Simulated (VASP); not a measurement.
Here is a VASP 6.6.1 calculation.

The input INCAR:

```
PREC = Accurate
ENCUT = 400
EDIFF = 1E-6
ISMEAR = 0
SIGMA = 0.04
LREAL = F
LASPH = T
NELM = 120
ALGO = Normal
ISIF = 2
LWAVE = F
LCHARG = F
LDIPOL = T
IDIPOL = 3
DIPOL = 0.5 0.5 0.426
GGA = PE
NBANDS = 18
GGA_COMPAT = F
NELMDL = -8
```

Contents of KPOINTS:

```
regular mesh
0
Gamma
  12 12 1
```

POSCAR

```
TaS2
1.0
    3.2605965391      0.0000000000      0.0000000000
   -1.6302982695      2.8237594343      0.0000000000
    0.0000000000      0.0000000000     21.3200000000
S Ta
2 1
Direct
    0.6666666667      0.3333333333      0.3515608965
    0.6666666667      0.3333333333      0.5000518625
    0.3333333333      0.6666666667      0.4258702359
```

Potentials or basis: VASP PAW PBE potentials, release 64 (S, Ta_pv).

Run with:

```bash
$ cat potpaw_PBE.64/S/POTCAR potpaw_PBE.64/Ta_pv/POTCAR > POTCAR
$ mpirun -np 1 vasp_std > vasp.out
```

Question: What does it give for the largest force?

Answer: 0.129 eV/Å.

Question: Predict the band gap on the k mesh.

Answer: Zero (an odd number of electrons rules out a gap without spin polarisation).

Forces in eV/Å, atoms in the order of the input:
```
S    0.000  0.000 -0.094
S    0.000  0.000  0.129
Ta   0.000  0.000 -0.034
```

Caveat: spin-orbit coupling is left out, which moves the levels of the heavy elements; an odd number of electrons without spin polarisation forces a metal; a magnetic or distorted state may lie lower.

Timing: the PBE single point behind this (3 atoms in its input) took 81 s on one MPI rank of Intel Xeon 8481C. The host was shared with other jobs.
